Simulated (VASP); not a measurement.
A run of VASP 6.6.1 is set up as follows.

File INCAR:

```
SYSTEM = InGa14As16
PREC = Accurate
ENCUT = 400
EDIFF = 1E-6
ISMEAR = -1
SIGMA = 0.01
LREAL = Auto
LASPH = .True.
NELM = 120
ALGO = Normal
ISIF = 2
LWAVE = .False.
LCHARG = .True.
GGA = PE
LELF = .True.
LVHAR = .True.
NBANDS = 158
NELECT = 278.0
GGA_COMPAT = .False.
```

File KPOINTS:

```
Automatic mesh
0
Gamma
  1 1 1
  0 0 0
```

POSCAR

```
InGa14As16
1.0
   -5.6649742000      5.6649742000     -5.6649742000
    5.6649742000      5.6649742000      5.6649742000
    5.6649742000     -5.6649742000     -5.6649742000
In Ga As
1 14 16
Direct
    0.0717739368      0.0719493127      0.2431747174
    0.0031321414      0.2345696473      0.7396232272
    0.0142924746      0.4901903172      0.5119959770
   -0.0095350831      0.7113109182      0.2443357994
    0.2342901226      0.0036684192      0.7395871282
    0.2689930168      0.5303684349      0.2442847842
    0.2225412606      0.7475170849     -0.0237564189
    0.4898754879      0.0151018340      0.5120636737
    0.5300222727      0.2686795114      0.2442918451
    0.4983504603      0.4988193944     -0.0221154582
    0.5074171388      0.7387726497      0.7483790482
    0.7118069487     -0.0093882157      0.2443329751
    0.7467110795      0.2228592674     -0.0237605672
    0.7385820045      0.5080581832      0.7484786956
    0.7645236054      0.7649571467      0.5098459230
    0.0059100887      0.0061761976      0.7926474758
   -0.0117684561      0.2220044533      0.4780075609
    0.0009021224      0.4645334484      0.2441978465
   -0.0120308580      0.7537659218      0.0101440886
    0.2214470809     -0.0115458602      0.4777391572
    0.3027392428      0.3028017321      0.2453859366
    0.2483387303      0.5067300218     -0.0224980725
    0.2610878616      0.7616309179      0.7437708189
    0.4649665483      0.0010012402      0.2442396825
    0.5061731790      0.2488053697     -0.0224553538
    0.4571059653      0.4573406530      0.6951799533
    0.5150716309      0.7732776612      0.5107175069
    0.7531512677     -0.0118260909      0.0098026925
    0.7613342705      0.2617789504      0.7441324269
    0.7726888677      0.5154742805      0.5106914697
    0.7460185785      0.7459718881      0.2439247649
```

Potentials or basis: VASP PAW PBE potentials, release 64 (In_d, Ga_d, As).

The run is started by

```sh
$ cat potpaw_PBE.64/In_d/POTCAR potpaw_PBE.64/Ga_d/POTCAR potpaw_PBE.64/As/POTCAR > POTCAR
$ mpirun -np 1 vasp_gam > vasp.out
```

Task: Estimate the largest force.

Result: 0.045 eV/Å.

Forces on the atoms (eV/Å):
```
In  -0.003  0.011  0.022
Ga  -0.001 -0.002 -0.008
Ga   0.003  0.007  0.004
Ga   0.003  0.022  0.010
Ga   0.003 -0.002  0.006
Ga  -0.006 -0.005  0.016
Ga  -0.011 -0.007 -0.013
Ga  -0.010  0.004 -0.010
Ga  -0.013  0.012  0.009
Ga   0.000  0.014  0.000
Ga  -0.003 -0.001 -0.004
Ga  -0.003  0.006  0.003
Ga   0.006 -0.003  0.005
Ga   0.010  0.000 -0.003
Ga   0.009  0.007 -0.007
As   0.006 -0.027 -0.003
As  -0.006  0.001 -0.027
As  -0.022 -0.010  0.001
As   0.021  0.007  0.021
As   0.023 -0.011  0.002
As   0.033 -0.018 -0.025
As   0.003 -0.002  0.010
As  -0.004  0.006 -0.005
As  -0.007 -0.009  0.013
As   0.000 -0.008 -0.010
As   0.011 -0.033  0.000
As  -0.003  0.012  0.013
As  -0.020  0.016 -0.030
As  -0.004  0.008  0.004
As  -0.018  0.009  0.008
As   0.004 -0.002  0.000
```

Caveat: the k points lie up to 0.78 Å⁻¹ apart; the cell carries a net charge on a neutralising background, which shifts energy and pressure.

Run time: the PBE single point behind this (31 atoms in its input) took 3.4 min on one MPI rank of AMD EPYC 7R43 (Zen 3). The host was shared with other jobs, which can slow a run.
